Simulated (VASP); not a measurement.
MnSb:

```
CELL_PARAMETERS angstrom
4.15000 0.00000 0.00000
-2.07500 3.59401 0.00000
0.00000 0.00000 5.78000
ATOMIC_POSITIONS crystal
Sb 0.66667 0.33333 0.75000
Sb 0.33333 0.66667 0.25000
Mn 0.00000 0.00000 0.50000
Mn 0.00000 0.00000 0.00000
```

Base run:

```yaml
Program: VASP 6.6.1
Functional: PBE
Potentials_or_basis: VASP PAW PBE potentials, release 64 (Sb_d_GW, Mn_sv)
Cutoff: 680 eV
k_mesh: 6 × 6 × 4
Occupations: fermi-dirac, width 0.05 eV
Spin: collinear spin, ferromagnetic start
Starting_moments: "[0.0, 0.0, 1.0, 1.0] μB"
Fixed_moment: 2 μB
```

Its results: pressure -14.3 GPa; site moments Sb -0.10; Mn +1.10 μB.

Problem. The run is repeated on the same cell with these changes: functional from PBE to PBEsol. What comes out?

Solution. Pressure -18.7 GPa; site moments Sb -0.12; Mn +1.13 μB.

PBEsol binds more tightly than PBE, so the same cell stands under less pressure.

Caveats: the cell stands under tension; the total moment is fixed, so each spin has its own Fermi level and the state may be an excited one; the run started ferromagnetic, and an antiferromagnetic order may lie lower in energy; the PAW data sets were made with another functional, which shifts forces and pressure a little (at least some runs).

Wall time of the runs with 4 atoms in the input: PBE single point, 5.2 min on one MPI rank of Intel Xeon Platinum 8375C (Ice Lake); PBEsol single point, 7.7 min on one MPI rank of Intel Xeon Platinum 8259CL (Skylake/Cascade Lake). Launch command: `mpirun -np 1 vasp_std > vasp.out`. The times give a sense of scale, and aren't a controlled comparison. The hosts were shared with other jobs, which can slow a run.
